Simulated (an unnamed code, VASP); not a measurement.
InH in VASP and in the unnamed code

Contents of INCAR:

```
SYSTEM = InH
PREC = Accurate
ENCUT = 520
EDIFF = 1E-7
ISMEAR = 0
SIGMA = 0.1
LREAL = .FALSE.
LASPH = .TRUE.
NELM = 60
ALGO = Normal
ISIF = 2
LWAVE = .FALSE.
LCHARG = .FALSE.
GGA = PE
NBANDS = 14
```

Contents of KPOINTS:

```
regular mesh
0
G
  6 6 6
  0 0 0
```

The input POSCAR:

```
InH
1.0
    0.0000000000      2.7061073100      2.7061073100
    2.7061073100      0.0000000000      2.7061073100
    2.7061073100      2.7061073100      0.0000000000
In H
1 1
Direct
    0.0000000000      0.0000000000      0.0000000000
    0.5000000000      0.5000000000      0.5000000000
```

Input for the unnamed code:

```yaml
crystal:
  lattice:
    - [0.0, 2.70610731, 2.70610731]
    - [2.70610731, 0.0, 2.70610731]
    - [2.70610731, 2.70610731, 0.0]
  atoms:
    - { symbol: In, position: [0.0, 0.0, 0.0] }
    - { symbol: H, position: [0.5, 0.5, 0.5] }
basis:
  ecutwfc: 420
kpoints:
  mp_grid: { grid: [6, 6, 6] }
hamiltonian:
  xc: pbe
scf:
  occupations: { method: gaussian, width: 0.1 }
  lower_state_search: "off"
output:
  forces: true
  stress: true
  eigenvalues: true
```

Alike in both runs: task single point; functional PBE; k mesh 6 × 6 × 6; occupations gaussian, width 0.1 eV; no spin polarisation.

```csv
,VASP,unnamed code
version,VASP 6.6.1,unnamed code
potentials or method,"VASP PAW PBE potentials, release 64 (In_d, H)","scalar-relativistic, plane waves, PAW"
plane-wave cutoff (eV),520,420
valence electrons in the cell,14,14
```

The unnamed code gave:

| Property | Result |
| --- | --- |
| gap on the k mesh at the Fermi level (eV) | none |
| pressure (GPa) | -4.0 |

Problem. Estimate VASP's values.

Solution. gap on the k mesh at the Fermi level (eV): none; pressure (GPa): -4.1.

A gap of «none» marks a metal or a gap that the smearing closes. The functional is the same, so the differences come from potentials, cutoffs and numerics.

How long it took:

- unnamed code: 0.74 s of wall time on 1 thread of an Arm Neoverse V1, started by `dft run input.yaml --threads 1 --pin off --max-ram 2560MiB --backend cpu --events-out ev --progress --plain --runs-dir out`.

Each time is that of a single run on a host shared with other jobs, which can slow it. A time includes anything else that the run computed. The unnamed code was a development build.
